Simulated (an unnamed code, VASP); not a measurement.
## SiPd3Pt in VASP and in the unnamed code

The input INCAR:

```
  PREC = Accurate
  ENCUT = 600
  EDIFF = 1E-7
  ISMEAR = 0
  SIGMA = 0.1
  LREAL = False
  LASPH = True
  NELM = 100
  ALGO = Normal
  ISIF = 3
  LWAVE = False
  LCHARG = False
  GGA = PE
  IBRION = 2
  NSW = 90
  EDIFFG = -0.04
```

File KPOINTS:

```
regular mesh
0
Gamma
  6 6 4
```

The input POSCAR:

```
SiPd3Pt
1.0
    4.1745812700      0.0000000000      0.0000000000
   -2.0872906400      3.6152934300      0.0000000000
    0.0000000000      0.0000000000      4.8078930800
Si Pd Pt
1 3 1
Direct
    0.0000000000      0.0000000000      0.0000000000
    0.5000000000      0.0000000000      0.0000000000
    0.0000000000      0.5000000000      0.0000000000
    0.5000000000      0.5000000000      0.0000000000
    0.0000000000      0.0000000000      0.5000000000
```

Input for the unnamed code:

```yaml
crystal:
  lattice:
    - [4.17458127, 0.0, 0.0]
    - [-2.08729064, 3.61529343, 0.0]
    - [0.0, 0.0, 4.80789308]
  atoms:
    - { symbol: Si, position: [0.0, 0.0, 0.0] }
    - { symbol: Pd, position: [0.5, 0.0, 0.0] }
    - { symbol: Pd, position: [0.0, 0.5, 0.0] }
    - { symbol: Pd, position: [0.5, 0.5, 0.0] }
    - { symbol: Pt, position: [0.0, 0.0, 0.5] }
basis:
  ecutwfc: 420
kpoints:
  mp_grid: { grid: [6, 6, 4] }
hamiltonian:
  xc: pbe
scf:
  occupations: { method: gaussian, width: 0.1 }
  lower_state_search: "off"
output:
  forces: true
  stress: true
  eigenvalues: true
relax:
  adjacent_minimum: "off"
  f_tol: 0.04
  max_steps: 70
  cell: { stress_tol: 0.4 }
```

Alike in both runs: task relaxation of cell and atoms; functional PBE; k mesh 6 × 6 × 4; occupations gaussian, width 0.1 eV; no spin polarisation.

|  | VASP | unnamed code |
| --- | --- | --- |
| version | VASP 6.6.1 | unnamed code |
| potentials or method | VASP PAW PBE potentials, release 64 (Si, Pd, Pt), cutoff 600 eV | scalar-relativistic, plane waves, PAW |
| valence electrons in the cell | 44 | 76 |

|  | VASP | unnamed code | unnamed code less VASP |
| --- | --- | --- | --- |
| gap on the k mesh at the Fermi level, each at its own relaxed structure (eV) | none | none | - |
| relaxed volume (Å³/atom) | 20.66 | 20.73 | +0.071 |
| relaxed cell length with the largest relative difference (Å) | 5.155 | 5.165 | +0.0100 |

A gap of «none» marks a metal or a gap that the smearing closes. VASP's potentials hold 44 valence electrons a cell and the unnamed code's 76, so a difference there can come from the potentials and not from the codes.

Spin-orbit coupling is off throughout. Noted on VASP's run: the volume moved by over 15 %.

Cost of the runs:

|  | VASP | unnamed code |
| --- | --- | --- |
| wall time | not given | 66 s |
| run on | 1 core | 1 thread |
| processor | Intel Xeon 6975P-C (Granite Rapids) | Arm Neoverse V1 |
| launch command | `mpirun -np 1 vasp_std > vasp.out` | `dft run input.yaml --threads 1 --pin off --max-ram 2560MiB --backend cpu --events-out ev --progress --plain --runs-dir out` |

Each time is that of a single run on a host shared with other jobs, which can slow it. The unnamed code's time covers its whole relaxation, of 13 steps. The unnamed code was a development build. These times show the scale of the cost.
